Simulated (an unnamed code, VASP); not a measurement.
# BP in VASP and in the unnamed code

Contents of INCAR:

```
SYSTEM = BP
PREC     = Accurate       ! precision mode
ENCUT    = 500            ! plane-wave cutoff, eV
EDIFF    = 1E-7           ! SCF threshold, eV
ISMEAR   = 0              ! smearing method
SIGMA    = 0.02           ! smearing width, eV
LREAL    = .False.        ! projectors in reciprocal space
LASPH    = .True.         ! aspherical terms in the spheres
NELM     = 120            ! most SCF steps
ALGO     = Normal         ! electronic algorithm
ISIF     = 3              ! what is computed and relaxed
LWAVE    = .False.        ! write WAVECAR
LCHARG   = .False.        ! write CHGCAR
GGA      = CA             ! functional
IBRION   = 2              ! ionic algorithm
NSW      = 100            ! ionic steps
EDIFFG   = -0.002         ! ionic threshold
GGA_COMPAT= .False.      
NELMIN   = 4
```

File KPOINTS:

```
Automatic mesh
0
Gamma
  10 10 10
  0 0 0
```

POSCAR

```
BP
1.0
    0.0000000000      2.2600000000      2.2600000000
    2.2600000000      0.0000000000      2.2600000000
    2.2600000000      2.2600000000      0.0000000000
B P
1 1
Direct
    0.0000000000      0.0000000000      0.0000000000
    0.2500000000      0.2500000000      0.2500000000
```

Input for the unnamed code:

```yaml
crystal:
  lattice:
    - [0.0, 2.26, 2.26]
    - [2.26, 0.0, 2.26]
    - [2.26, 2.26, 0.0]
  atoms:
    - { symbol: B, position: [0.0, 0.0, 0.0] }
    - { symbol: P, position: [0.25, 0.25, 0.25] }
basis:
  ecutwfc: 420
kpoints:
  mp_grid: { grid: [10, 10, 10] }
hamiltonian:
  xc: lda
  pseudopotentials: { kind: paw, paw: { folder: soft_1 } }
scf:
  occupations: { method: gaussian, width: 0.02 }
output:
  forces: true
  stress: true
  eigenvalues: true
  write_density: true
  write_potential: true
  elf: true
  volumetric_format: npy
relax:
  adjacent_minimum: "off"
  f_tol: 0.002
  max_steps: 80
  cell: { stress_tol: 0.02 }
```

Alike in both runs: task relaxation of cell and atoms; functional LDA; k mesh 10 × 10 × 10; occupations gaussian, width 0.02 eV; no spin polarisation.

```csv
,VASP,unnamed code
version,VASP 6.6.1,unnamed code
potentials or method,"VASP PAW LDA potentials, release 64 (B, P), cutoff 500 eV","scalar-relativistic, plane waves, PAW"
valence electrons in the cell,8,8
```

The unnamed code gave:

- gap on the k mesh at the Fermi level, each at its own relaxed structure (eV): 1.15
- relaxed volume (Å³/atom): 11.32
- relaxed cell length with the largest relative difference (Å): 3.175

Q: What did VASP give for the same quantities?

A: gap on the k mesh at the Fermi level, each at its own relaxed structure (eV): 1.15; relaxed volume (Å³/atom): 11.31; relaxed cell length with the largest relative difference (Å): 3.175.

LDA's correlation is that of Perdew and Zunger in VASP and of Perdew and Wang (1992) in the unnamed code.

Run times:

|  | VASP | unnamed code |
| --- | --- | --- |
| wall time | not given | 2.4 s |
| run on | 1 core | 4 threads |
| processor | AMD EPYC 7R43 (Zen 3) | AMD EPYC 7R43 (Zen 3) |
| launch command | `mpirun -np 1 vasp_std > vasp.out` | `dft run input.yaml --threads 4 --pin off --max-ram 10240MiB --backend cpu --events-out ev --progress --plain --runs-dir out` |

Each run was timed once on a shared host, so it is rough. The unnamed code's time covers its whole relaxation, of 5 steps. The unnamed code was a development build.
